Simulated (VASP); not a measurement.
Wanted: the native input for a VASP 6.6.1 run.

```
Task                   : single point
Functional             : PBE
Dispersion             : D3(BJ)
Potentials or basis    : VASP PAW PBE potentials, release 64 (Al, O, H)
Cutoff                 : 520 eV
k mesh                 : 1 × 1 × 1
Occupations            : gaussian, width 0.03 eV
Spin                   : no spin polarisation
Dipole correction      : no
Further INCAR settings : LREAL = Auto; ALGO = Normal; EDIFF = 1e-06; NBANDS = 185; NELMDL = -8
```

The structure of Al24H2O37 lies in POSCAR:

```
Al24H2O37
1.0
    9.5180000000      0.0000000000      0.0000000000
   -4.7590000000      8.2428300000      0.0000000000
    0.0000000000      0.0000000000     21.5063460000
Al O H
24 37 2
Direct
    0.0000000000      0.0000000000      0.2169200198
    0.3351897383      0.1681939334      0.3042436405
   -0.0006460505     -0.0009592579      0.3577159039
    0.3333329900      0.1666670306      0.1162449911
    0.1666670100      0.3333329694      0.1941759888
    0.1689315868      0.3343300784      0.3167002428
    0.0000000000      0.5000000000      0.2169200198
    0.3345467382      0.6649613058      0.3051519770
    0.0000190017      0.4993590793      0.3589834833
    0.3333329900      0.6666670306      0.1162449911
    0.1666670100      0.8333329694      0.1941759888
    0.1667947605      0.8330944591      0.3176742809
    0.5000000000      0.0000000000      0.2169200198
    0.8332295092      0.1665777409      0.3057216693
    0.5007872380     -0.0001506764      0.3598071007
    0.8333329900      0.1666670306      0.1162449911
    0.6666670100      0.3333329694      0.1941759888
    0.6653271561      0.3340760394      0.3172031641
    0.5000000000      0.5000000000      0.2169200198
    0.8306742772      0.6652434904      0.3050982719
    0.5018288568      0.5012948223      0.3765577844
    0.8333329900      0.6666670306      0.1162449911
    0.6666670100      0.8333329694      0.1941759888
    0.6655824707      0.8306593731      0.3171292325
    0.1531199832      0.0000000000      0.1552100017
    0.0000000005      0.1531199843      0.1552100017
    0.3468800163      0.3468800157      0.1552100017
    0.4948083013      0.1752015995      0.3590569035
    0.3283843124      0.3215294990      0.3567298229
    0.1811136457      0.0059932086      0.3586804565
    0.0106885969      0.3356165298      0.2589355719
    0.1645498745      0.1755471119      0.2581471069
    0.3211494148      0.4877485039      0.2570255310
    0.1531199832      0.5000000000      0.1552100017
    0.0000000005      0.6531199843      0.1552100017
    0.3468800163      0.8468800157      0.1552100017
    0.4950657293      0.6728116436      0.3583832884
    0.3251015692      0.8188982425      0.3589120160
    0.1812522926      0.5038815552      0.3600979915
    0.0113050773      0.8356622665      0.2587001065
    0.1645775061      0.6751314779      0.2588431805
    0.3238508406      0.9881793025      0.2583490938
    0.6531199832      0.0000000000      0.1552100017
    0.5000000005      0.1531199843      0.1552100017
    0.8468800163      0.3468800157      0.1552100017
    0.9972316183      0.1764949659      0.3590152414
    0.8236290092      0.3193408089      0.3588176253
    0.6808678513      0.0035982787      0.3589800889
    0.5123422036      0.3330796583      0.2566680551
    0.6647544530      0.1748659138      0.2586828557
    0.8242687587      0.4888823377      0.2583996370
    0.6531199832      0.5000000000      0.1552100017
    0.5000000005      0.6531199843      0.1552100017
    0.8468800163      0.8468800157      0.1552100017
    0.9944347780      0.6748405584      0.3586936154
    0.8237523733      0.8182557447      0.3589408912
    0.6780395997      0.5048243140      0.3581049984
    0.5112106963      0.8351347777      0.2584337665
    0.6664378923      0.6785618531      0.2568767377
    0.8254400754      0.9897168812      0.2589396637
    0.4332058913      0.4503386580      0.4641074779
    0.3461290818      0.3417326331      0.4504665274
    0.3766121676      0.5095565479      0.4737114803
```

One way to write it, as run:

INCAR

```
SYSTEM = Al24H2O37
PREC = Accurate
ENCUT = 520
EDIFF = 1E-6
ISMEAR = 0
SIGMA = 0.03
LREAL = Auto
LASPH = .TRUE.
NELM = 120
ALGO = Normal
ISIF = 2
LWAVE = .FALSE.
LCHARG = .FALSE.
GGA = PE
IVDW = 12
NBANDS = 185
GGA_COMPAT = .FALSE.
NELMDL = -8
```

KPOINTS

```
regular mesh
0
G
  1 1 1
  0 0 0
```

Potentials or basis: VASP PAW PBE potentials, release 64 (Al, O, H).

Run with:

```bash
$ cat potpaw_PBE.64/Al/POTCAR potpaw_PBE.64/O/POTCAR potpaw_PBE.64/H/POTCAR > POTCAR
$ mpirun -np 1 vasp_gam > vasp.out
```

Results of the run:

```yaml
Largest_force: 6.586 eV/Å
Dispersion_energy_per_atom: -0.157 eV
```

Caveat: the k points lie up to 0.76 Å⁻¹ apart; there is no dipole correction, which matters where the two faces differ.

Run time: 17 min on 1 thread of Oxide Virtual Turin-like Processor, with other jobs on the host, peak memory 1.4 GiB.
